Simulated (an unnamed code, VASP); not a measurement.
**Two plane-wave programs on Pb**

The input POSCAR:

```
Pb
1.0
    3.4396302098      0.0000000000      0.0000000000
   -1.7198151049      2.9788071413      0.0000000000
    0.0000000000      0.0000000000     11.1495546070
Pb
4
Direct
    0.0000000000      0.0000000000      1.0000000000
    0.0000000000      0.0000000000      0.5000000000
    0.3333333333      0.6666666667      0.2500000000
    0.6666666667      0.3333333333      0.7500000000
```

The input INCAR.step1:

```
SYSTEM = Pb
ALGO = Normal
EDIFF = 1E-4
ENCUT = 520
GGA = PE
ISMEAR = -1
LASPH = .True.
LCHARG = .False.
LREAL = .False.
LWAVE = .True.
NBANDS = 36
NELM = 100
PREC = Accurate
SIGMA = 0.1
```

The input INCAR.step2:

```
SYSTEM = Pb
ALGO = Normal
EDIFF = 1E-6
ENCUT = 520
ISIF = 2
ISMEAR = -1
ISTART = 1
LASPH = .True.
LCHARG = .False.
LMIXTAU = .True.
LREAL = .False.
LWAVE = .False.
METAGGA = R2SCAN
NBANDS = 36
NELM = 100
PREC = Accurate
SIGMA = 0.1
```

KPOINTS

```
k-points
0
Gamma
  12 12 3
  0 0 0
```

Input for the unnamed code:

```yaml
crystal:
  lattice:
    - [3.4396302098, 0.0, 0.0]
    - [-1.7198151049, 2.9788071413, 0.0]
    - [0.0, 0.0, 11.149554607]
  atoms:
    - { symbol: Pb, position: [0.0, 0.0, 1.0] }
    - { symbol: Pb, position: [0.0, 0.0, 0.5] }
    - { symbol: Pb, position: [0.3333333333, 0.6666666667, 0.25] }
    - { symbol: Pb, position: [0.6666666667, 0.3333333333, 0.75] }
hamiltonian:
  xc: r2scan
  pseudopotentials:
    kind: paw
    paw:
      Pb: "pseudopotentials/Pb.paw"
basis:
  ecutwfc: 500
  fft_grid_basis: typed
kpoints:
  mp_grid: { grid: [12, 12, 3], shift: [0, 0, 0] }
magnetization:
  spin_polarized: false
scf:
  occupations: { method: fermi_dirac, width: 0.1 }
  lower_state_search: "off"
output:
  stress: true
  write_density: true
  write_potential: true
  elf: true
  volumetric_format: npy
```

Alike in both runs: task single point; functional r2SCAN; k mesh 12 × 12 × 3; occupations fermi-dirac, width 0.1 eV; no spin polarisation.

|  | VASP | unnamed code |
| --- | --- | --- |
| version | VASP 6.6.1 | unnamed code |
| potentials or method | VASP PAW PBE potentials, release 64 (Pb_d) | plane waves (500 eV) with PAW, scalar-relativistic |
| plane-wave cutoff (eV) | 520 | 500 |
| valence electrons in the cell | 56 | 56 |

VASP gave:

```
pressure (GPa)                                                : 4.6
traceless stress, the component that is largest in VASP (GPa) : 0.40
```

Problem. Estimate the unnamed code's values.

Solution. Pressure (GPa): 4.6; traceless stress, the component that is largest in VASP (GPa): 0.39.

VASP's potentials were made for PBE, not for r2SCAN. With one functional, cell and mesh, what is left measures potentials, basis and numerics.

Spin-orbit coupling is off throughout.

Cost of the runs:

|  | unnamed code | VASP |
| --- | --- | --- |
| wall time | 38 s | not given |
| run on | 1 thread | 1 core |
| processor | Intel Xeon Platinum 8259CL (Skylake/Cascade Lake) | Intel Xeon 8259CL |
| launch command | `dft run input.yaml --threads 1 --pin off --max-ram 3584MiB --backend cpu --events-out ev --progress --plain --runs-dir out` | `mpirun -np 1 vasp_std > vasp.out` |

Each time is that of a single run on a host shared with other jobs, which can slow it. A run may also have computed things that aren't shown. The unnamed code was a development build. These times show the scale of the cost.
